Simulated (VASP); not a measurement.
Set up this calculation in VASP 6.6.1, as the native input.

* Task: single point
* Functional: PBE
* Potentials or basis: VASP PAW PBE potentials, release 64 (F, As, K_sv)
* Cutoff: 520 eV
* k mesh: 3 × 3 × 3
* Occupations: methfessel-paxton, width 0.15 eV
* Spin: no spin polarisation
* Dipole correction: no
* Further INCAR settings: ALGO = Normal; EDIFF = 1e-06; NBANDS = 34

The structure of KAsF5 lies in POSCAR:

```
KAsF5
1.0
    3.6625921600      2.1145987400      2.4028728500
   -3.6625921600      2.1145987400      2.4028728500
    0.0000000000     -4.2291969800      2.4028732900
F As K
5 1 1
Direct
    0.8913372635      0.2125311362      0.3123433913
    0.3053944377      0.9624345598      0.2550459593
    0.1019871211      0.7457732422      0.7379838326
    0.7006470012      0.6804023229      0.0339294106
    1.1365566876      0.2750288783      0.8744324459
   -0.0065617314     -0.0223030418      0.0214190986
    0.4970811450      0.5178287458      0.4783109384
```

One way to write it, as run:

INCAR

```
SYSTEM = KAsF5
ALGO     = Normal         ! electronic algorithm
EDIFF    = 1E-6           ! SCF threshold, eV
ENCUT    = 520            ! plane-wave cutoff, eV
GGA      = PE             ! functional
GGA_COMPAT= .False.      
ISIF     = 2              ! what is computed and relaxed
ISMEAR   = 1              ! smearing method
LASPH    = .True.         ! aspherical terms in the spheres
LCHARG   = .False.        ! write CHGCAR
LREAL    = .False.        ! projectors in reciprocal space
LWAVE    = .False.        ! write WAVECAR
NBANDS   = 34             ! bands
NELM     = 120            ! most SCF steps
PREC     = Accurate       ! precision mode
SIGMA    = 0.15           ! smearing width, eV
```

KPOINTS

```
k-points
0
Gamma
  3 3 3
  0 0 0
```

Potentials or basis: VASP PAW PBE potentials, release 64 (F, As, K_sv).

Launch:

```console
$ cat potpaw_PBE.64/F/POTCAR potpaw_PBE.64/As/POTCAR potpaw_PBE.64/K_sv/POTCAR > POTCAR
$ mpirun -np 1 vasp_std > vasp.out
```

It gave:

| Property | Result |
| --- | --- |
| Pressure | 3.8 GPa |
| Largest force | 0.616 eV/Å |
| Band gap on the k mesh | zero (an odd number of electrons rules out a gap without spin polarisation) |

Caveat: the k points lie up to 0.44 Å⁻¹ apart, too coarse for converged energies and pressures of a metal; an odd number of electrons without spin polarisation forces a metal; a magnetic or distorted state may lie lower.

Run time: 32 s on 1 thread of Intel Xeon 8481C (shared host), peak memory 0.22 GiB.
